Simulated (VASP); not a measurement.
# CdCoC6N6 (Fm-3m) in VASP: single point with PBE

Aim: the single point of CdCoC6N6 with PBE.

Program: VASP 6.6.1. These are calculated values, not measurements. Logs are shortened: lines on timing, memory, paths and dates and some standing lists are left out, and cuts for length are marked.

## Step 1: The cell of the first run

It takes space group Fm-3m (No. 225, cubic). The conventional cell has a = 10.357 Å, b = 10.357 Å, c = 10.357 Å, α = 90.00°, β = 90.00°, γ = 90.00°. Within 2.7 Å of Cd (site symmetry m-3m) lie 6 C at 2.00 Å. Co (site symmetry m-3m) has 6 N at 2.01 Å within 2.7 Å. Within 1.6 Å of C (site symmetry 4mm) lie 1 N at 1.17 Å. Within 1.6 Å of N (site symmetry 4mm) lie 1 C at 1.17 Å.

## Step 2: Single point, PBE, collinear spin, ferromagnetic start

Input file INCAR:

```
PREC     = Accurate       # precision mode
ENCUT    = 520            # plane-wave cutoff, eV
EDIFF    = 1E-6           # SCF threshold, eV
ISMEAR   = 0              # smearing method
SIGMA    = 0.1            # smearing width, eV
LREAL    = F              # projectors in reciprocal space
LASPH    = T              # aspherical terms in the spheres
NELM     = 150            # most SCF steps
ALGO     = Normal         # electronic algorithm
ISIF     = 2              # what is computed and relaxed
LWAVE    = F              # write WAVECAR
LCHARG   = F              # write CHGCAR
ISPIN    = 2              # spin polarisation
MAGMOM   = 0 3 0 0 0 0 0 0 0 0 0 0 0 0 # initial moments
LORBIT   = 11             # projections on sites
LMAXMIX  = 4              # l up to which the mixer works
GGA      = PE             # functional
NBANDS   = 54             # bands
```

Input file KPOINTS:

```
regular mesh
0
Gamma
  4 4 4
```

Input file POSCAR:

```
CdCoC6N6
1.0
    0.0000000000      5.1785000000      5.1785000000
    5.1785000000      0.0000000000      5.1785000000
    5.1785000000      5.1785000000      0.0000000000
Cd Co C N
1 1 6 6
Direct
    0.0000000000      0.0000000000      0.0000000000
    0.5000000000      0.5000000000      0.5000000000
    0.8067973400      0.1932026600      0.1932026600
    0.1932026600      0.8067973400      0.1932026600
    0.1932026600      0.1932026600      0.8067973400
    0.1932026600      0.8067973400      0.8067973400
    0.8067973400      0.1932026600      0.8067973400
    0.8067973400      0.8067973400      0.1932026600
    0.6938302600      0.3061697400      0.3061697400
    0.3061697400      0.6938302600      0.3061697400
    0.3061697400      0.3061697400      0.6938302600
    0.3061697400      0.6938302600      0.6938302600
    0.6938302600      0.3061697400      0.6938302600
    0.6938302600      0.6938302600      0.3061697400
```

Potentials or basis: VASP PAW PBE potentials, release 64 (Cd, Co, C, N).

The run is started by

```bash
$ cat potpaw_PBE.64/Cd/POTCAR potpaw_PBE.64/Co/POTCAR potpaw_PBE.64/C/POTCAR potpaw_PBE.64/N/POTCAR > POTCAR
$ mpirun -np 1 vasp_std > vasp.out
```

OUTCAR:

```text
PREC = Accurate
   ENCUT = 520
   EDIFF = 1E-6
   ISMEAR = 0
   LREAL = F
   LASPH = T
   NELM = 150
   ISIF = 2
   ISPIN = 2
   LORBIT = 11
   GGA = PE

 ion  position               nearest neighbor table
   1  0.000  0.000  0.000-   3 2.00   4 2.00   5 2.00   6 2.00   7 2.00   8 2.00
   2  0.500  0.500  0.500-   9 2.01  10 2.01  11 2.01  12 2.01  13 2.01  14 2.01
   3  0.807  0.193  0.193-   9 1.17   1 2.00
   4  0.193  0.807  0.193-  10 1.17   1 2.00
   5  0.193  0.193  0.807-  11 1.17   1 2.00
   6  0.193  0.807  0.807-  12 1.17   1 2.00
   7  0.807  0.193  0.807-  13 1.17   1 2.00
   8  0.807  0.807  0.193-  14 1.17   1 2.00
   9  0.694  0.306  0.306-   3 1.17   2 2.01
  10  0.306  0.694  0.306-   4 1.17   2 2.01
  11  0.306  0.306  0.694-   5 1.17   2 2.01
  12  0.306  0.694  0.694-   6 1.17   2 2.01
  13  0.694  0.306  0.694-   7 1.17   2 2.01
  14  0.694  0.694  0.306-   8 1.17   2 2.01

  LATTYP: Found a face centered cubic cell.
 ALAT       =    10.3570000000

  Lattice vectors:

 A1 = (   0.0000000000,   5.1785000000,   5.1785000000)
 A2 = (   5.1785000000,   0.0000000000,   5.1785000000)
 A3 = (   5.1785000000,   5.1785000000,   0.0000000000)

Analysis of symmetry for initial positions (statically):
=====================================================================
 Subroutine PRICEL returns:
 Original cell was already a primitive cell.

 Routine SETGRP: Setting up the symmetry group for a
 face centered cubic supercell.

 Subroutine GETGRP returns: Found 48 space group operations
 (whereof 48 operations were pure point group operations)
 out of a pool of 48 trial point group operations.

The static configuration has the point symmetry O_h .

Analysis of symmetry for dynamics (positions and initial velocities):
=====================================================================
 Subroutine PRICEL returns:
 Original cell was already a primitive cell.

 Routine SETGRP: Setting up the symmetry group for a
 face centered cubic supercell.

 Subroutine GETGRP returns: Found 48 space group operations
 (whereof 48 operations were pure point group operations)
 out of a pool of 48 trial point group operations.

The dynamic configuration has the point symmetry O_h .

Analysis of structural, dynamic, and magnetic symmetry:
=====================================================================
 Subroutine PRICEL returns:
 Original cell was already a primitive cell.

 Routine SETGRP: Setting up the symmetry group for a
 face centered cubic supercell.

 Subroutine GETGRP returns: Found 48 space group operations
 (whereof 48 operations were pure point group operations)
 out of a pool of 48 trial point group operations.

The overall configuration has the point symmetry O_h .

 Subroutine INISYM returns: Found 48 space group operations
 (whereof 48 operations are pure point group operations),
 and found     1 'primitive' translations

----------------------------------------------------------------------------------------

                                     Primitive cell

  volume of cell :     277.7422

  direct lattice vectors                    reciprocal lattice vectors
     0.000000000  5.178500000  5.178500000    -0.096553056  0.096553056  0.096553056
     5.178500000  0.000000000  5.178500000     0.096553056 -0.096553056  0.096553056
     5.178500000  5.178500000  0.000000000     0.096553056  0.096553056 -0.096553056

  length of vectors
     7.323504933  7.323504933  7.323504933     0.167234798  0.167234798  0.167234798

  position of ions in fractional coordinates (direct lattice)
     0.000000000  0.000000000  0.000000000
     0.500000000  0.500000000  0.500000000
     0.806797340  0.193202660  0.193202660
     0.193202660  0.806797340  0.193202660
     0.193202660  0.193202660  0.806797340
     0.193202660  0.806797340  0.806797340
     0.806797340  0.193202660  0.806797340
     0.806797340  0.806797340  0.193202660
     0.693830260  0.306169740  0.306169740
     0.306169740  0.693830260  0.306169740
     0.306169740  0.306169740  0.693830260
     0.306169740  0.693830260  0.693830260
     0.693830260  0.306169740  0.693830260
     0.693830260  0.693830260  0.306169740

[... 69 lines left out ...]
   ENCUT  =  520.0 eV  38.22 Ry    6.18 a.u.  13.62 13.62 13.62*2*pi/ulx,y,z
   NELM   =    150;   NELMIN=  2; NELMDL= -5     # of ELM steps
   EDIFF  = 0.1E-05   stopping-criterion for ELM
   LREAL  =      F    real-space projection
[... 7 lines left out ...]
   TEBEG  =    0.0;   TEEND  =   0.0 temperature during run
   PSTRESS=    0.0 pullay stress
   NELECT =      75.0000    total number of electrons
   NUPDOWN=      -1.0000    fix difference up-down
   EMIN   =  10.00;   EMAX   =-10.00  energy-range for DOS
   EFERMI =   0.00;   METHOD = LEGACY
   ISMEAR =     0;   SIGMA  =   0.10  broadening in eV -4-tet -1-fermi 0-gaus
   EFERMI_NEDOS =   21; number of points for ismear=-14 and -15
   IALGO  =     38    algorithm
   IMIX   =      4    mixing-type and parameters
     AMIX     =   0.40;   BMIX     =  1.00
     AMIX_MAG =   1.60;   BMIX_MAG =  1.00
  volume/ion in A,a.u.               =      19.84       133.88
  Fermi-wavevector in a.u.,A,eV,Ry     =   1.058152  1.999617 15.234240  1.119685
  Thomas-Fermi vector in A             =   2.193451
   LORBIT       =     11    0 simple, 1 ext, 2 COOP (PROOUT), +10 PAW based schemes
   GGA     = PE    functional components
   LHFCALC =     F    Hartree Fock is set to
   AEXX    =    0.0000 exact exchange contribution
   IVDW    =     0    specifies the selected vdW correction
   LEPSILON=     F    determine dielectric tensor
   LRPA    =     F    only Hartree local field effects (RPA)
 spin polarized calculation
 Gauss-broadening in eV      SIGMA  =   0.10
  energy-cutoff  :      520.00
  volume of cell :      277.74
 maximum number of plane-waves:      7523
   NGX = 27   NGY = 27   NGZ = 27

 number of electron      74.9999984 magnetization       0.3997905

 number of electron      74.9999984 magnetization      -0.9381853

 Free energy of the ion-electron system (eV)
  ---------------------------------------------------
  ext. energy  EPLUGINS =         0.00000000
  ---------------------------------------------------
  free energy    TOTEN  =       -99.70128590 eV

  energy without entropy =      -99.68029378  energy(sigma->0) =      -99.69078984

 E-fermi :  -1.3747     XC(G=0):  -6.9682

 val. band max:       -1.4492626340   @ k =  -0.2500   0.5000   0.2500
 cond. band min:      -1.3683015524   @ k =  -0.2500   0.5000   0.2500
 fundamental gap:      0.0809610817
 Fermi energy:        -1.3746876322

 spin component 1

 k-point     1 :       0.0000    0.0000    0.0000
  band No.  band energies     occupation
      1     -19.1457      1.00000
      2     -18.8715      1.00000
      3     -18.8715      1.00000
      4     -18.8715      1.00000
      5     -18.7979      1.00000
      6     -18.7979      1.00000
[... 405 lines left out ...]
     48       3.6738      0.00000
     49       3.6738      0.00000
 Fermi energy:        -1.3746876322

 spin component 2

 k-point     1 :       0.0000    0.0000    0.0000
  band No.  band energies     occupation
      1     -19.1875      1.00000
      2     -18.9137      1.00000
      3     -18.9137      1.00000
      4     -18.9137      1.00000
      5     -18.8413      1.00000
      6     -18.8413      1.00000
[... 405 lines left out ...]
     48       3.5365      0.00000
     49       3.5365      0.00000
 [bands above 49 left out]

------------------------ aborting loop because EDIFF is reached ----------------------------------------

  FORCE on cell =-STRESS in cart. coord.  units (eV):
  Direction    XX          YY          ZZ          XY          YZ          ZX
  --------------------------------------------------------------------------------------
  -------------------------------------------------------------------------------------
  Total       12.2339834     12.2339834     12.2339834      0.0000000     -0.0000000      0.0000000
  in kB       70.5726671     70.5726671     70.5726671      0.0000000     -0.0000000      0.0000000
  external PRESSURE =      70.5726671 kB  Pullay stress =       0.0000000 kB

 VOLUME and BASIS-vectors are now :
 -----------------------------------------------------------------------------
  energy-cutoff  :      520.00
  volume of cell :      277.74
      direct lattice vectors                 reciprocal lattice vectors
     0.000000000  5.178500000  5.178500000    -0.096553056  0.096553056  0.096553056
     5.178500000  0.000000000  5.178500000     0.096553056 -0.096553056  0.096553056
     5.178500000  5.178500000  0.000000000     0.096553056  0.096553056 -0.096553056

 POSITION                                       TOTAL-FORCE (eV/Angst)
 -----------------------------------------------------------------------------------
      0.00000      0.00000      0.00000        -0.000000     -0.000000      0.000000
      5.17850      5.17850      5.17850        -0.000000      0.000000      0.000000
      2.00100      5.17850      5.17850         4.513736      0.000000      0.000000
      5.17850      2.00100      5.17850        -0.000000      4.513736      0.000000
      5.17850      5.17850      2.00100        -0.000000      0.000000      4.513736
      8.35600      5.17850      5.17850        -4.513736      0.000000      0.000000
      5.17850      8.35600      5.17850        -0.000000     -4.513736      0.000000
      5.17850      5.17850      8.35600        -0.000000      0.000000     -4.513736
      3.17100      5.17850      5.17850         0.852938      0.000000      0.000000
      5.17850      3.17100      5.17850        -0.000000      0.852938      0.000000
      5.17850      5.17850      3.17100        -0.000000      0.000000      0.852938
      7.18600      5.17850      5.17850        -0.852938      0.000000      0.000000
      5.17850      7.18600      5.17850        -0.000000     -0.852938      0.000000
      5.17850      5.17850      7.18600        -0.000000      0.000000     -0.852938
 -----------------------------------------------------------------------------------
    total drift:                               -0.000000      0.000000      0.000000

  FREE ENERGIE OF THE ION-ELECTRON SYSTEM (eV)
  ---------------------------------------------------
  free  energy   TOTEN  =       -99.7012858990 eV

  energy  without entropy=      -99.6802937797  energy(sigma->0) =      -99.69078984

 total charge

# of ion       s       p       d       tot
------------------------------------------
    1        0.564   0.899   9.515  10.978
    2        0.356   0.556   7.163   8.075
    3        0.975   1.634   0.000   2.610
    4        0.975   1.634   0.000   2.610
    5        0.975   1.634   0.000   2.610
    6        0.975   1.634   0.000   2.610
    7        0.975   1.634   0.000   2.610
    8        0.975   1.634   0.000   2.610
    9        1.307   2.548   0.000   3.855
   10        1.307   2.548   0.000   3.855
   11        1.307   2.548   0.000   3.855
   12        1.307   2.548   0.000   3.855
   13        1.307   2.548   0.000   3.855
   14        1.307   2.548   0.000   3.855
--------------------------------------------------
tot         14.613  26.550  16.678  57.841

 magnetization (x)

# of ion       s       p       d       tot
------------------------------------------
    1        0.007   0.012  -0.267  -0.248
    2       -0.003  -0.006   0.105   0.097
    3       -0.035  -0.065   0.000  -0.100
    4       -0.035  -0.065   0.000  -0.100
    5       -0.035  -0.065   0.000  -0.100
    6       -0.035  -0.065   0.000  -0.100
    7       -0.035  -0.065   0.000  -0.100
    8       -0.035  -0.065   0.000  -0.100
    9       -0.001   0.005   0.000   0.004
   10       -0.001   0.005   0.000   0.004
   11       -0.001   0.005   0.000   0.004
   12       -0.001   0.005   0.000   0.004
   13       -0.001   0.005   0.000   0.004
   14       -0.001   0.005   0.000   0.004
--------------------------------------------------
tot         -0.213  -0.354  -0.161  -0.729
```

It took 8.3 min on 1 thread of Intel Xeon Platinum 8375C at 2.90GHz (Ice Lake), shared host; peak memory 0.63 GiB.

What came out:

```yaml
Free_energy: -99.7013 eV
Pressure: 7.1 GPa
Largest_force: 4.514 eV/Å
Net_moment: -0.94 μB per cell
Site_moments: Cd -0.25; Co +0.10; C -0.10; N +0.00 μB
Valence_electrons_inside_the_program's_atomic_spheres: Cd 10.98; Co 8.07; C 2.61; N 3.85
```

Forces on the atoms (eV/Å):
```
Cd   0.000  0.000  0.000
Co   0.000  0.000  0.000
C    4.514  0.000  0.000
C    0.000  4.514  0.000
C    0.000  0.000  4.514
C   -4.514  0.000  0.000
C    0.000 -4.514  0.000
C    0.000  0.000 -4.514
N    0.853  0.000  0.000
N    0.000  0.853  0.000
N    0.000  0.000  0.853
N   -0.853  0.000  0.000
N    0.000 -0.853  0.000
N    0.000  0.000 -0.853
```

Levels at points of the mesh, in eV from the Fermi level:
Spin up:
```tsv
k point	band 35	band 36	band 37	band 38	band 39	band 40
(0.00, 0.00, 0.00)	-1.26	-1.26	-0.35	-0.35	1.38	1.38
(0.50, 0.00, 0.00)	-1.15	-1.14	0.32	0.32	0.84	0.84
(0.50, 0.50, 0.00)	-1.06	-1.06	-0.34	0.05	0.87	1.39
```
Spin down:
```tsv
k point	band 36	band 37	band 38	band 39	band 40	band 41
(0.00, 0.00, 0.00)	-1.22	-0.58	-0.58	1.36	1.36	3.65
(0.50, 0.00, 0.00)	-1.11	-0.09	-0.09	0.99	0.99	3.64
(0.50, 0.50, 0.00)	-1.02	-0.58	-0.32	0.98	1.37	3.66
```

Caveat: a cell with one magnetic atom can't hold antiferromagnetic order, which such compounds often take; forces of over 1 eV/Å act on the atoms, so gaps and moduli don't describe the material at rest. With open d or f shells a metallic result of PBE can be an artefact of self-interaction; +U or a hybrid may open a gap.
